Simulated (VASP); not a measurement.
Input of a VASP 6.6.1 run:

The input INCAR:

```
PREC = Accurate
ENCUT = 520
EDIFF = 1E-6
ISMEAR = 0
SIGMA = 0.1
LREAL = F
LASPH = T
NELM = 80
ALGO = Normal
ISIF = 2
LWAVE = F
LCHARG = F
LDIPOL = T
IDIPOL = 3
DIPOL = 0.5 0.5 0.322
GGA = PE
NBANDS = 36
```

Contents of KPOINTS:

```
regular mesh
0
Gamma
  6 3 1
```

POSCAR

```
HC12
1.0
    4.9326910638      0.0000000000      0.0000000000
   -1.2331727659      8.7858796652      0.0000000000
    0.0000000000      0.0000000000     20.2907143276
C H
12 1
Direct
    0.0197005045      0.0788020181      0.1971345087
    0.5197005045      0.0788020181      0.1971345087
    0.2746256306      0.0985025226      0.2311704171
    0.7746256306      0.0985025226      0.2311704171
    0.2844758829      0.1379035317      0.2992422339
    0.7844758829      0.1379035317      0.2992422339
    0.0392966974      0.1571967136      0.3324023517
    0.5392966974      0.1571967136      0.3324023517
    0.0496769426      0.1987212268      0.4035397394
    0.5496769426      0.1987212268      0.4035397394
    0.3040736089      0.2163107297      0.4332382875
    0.8040736089      0.2163107297      0.4332382875
    0.5540736089      0.7163107297      0.3865576710
```

Potentials or basis: VASP PAW PBE potentials, release 64 (C, H).

Run with:

```bash
$ cat potpaw_PBE.64/C/POTCAR potpaw_PBE.64/H/POTCAR > POTCAR
$ mpirun -np 1 vasp_std > vasp.out
```

(1) Estimate the largest force.

(2) What does it give for the band gap on the k mesh?

## Answers

(1) 3.369 eV/Å.

(2) zero (an odd number of electrons rules out a gap without spin polarisation).

Caveat: an odd number of electrons without spin polarisation forces a metal; a magnetic or distorted state may lie lower.

The PBE single point behind this (13 atoms in its input) took 9.2 min (wall time) on one MPI rank of Intel Xeon 6975P-C (Granite Rapids). The host was shared with other jobs, which can slow a run.
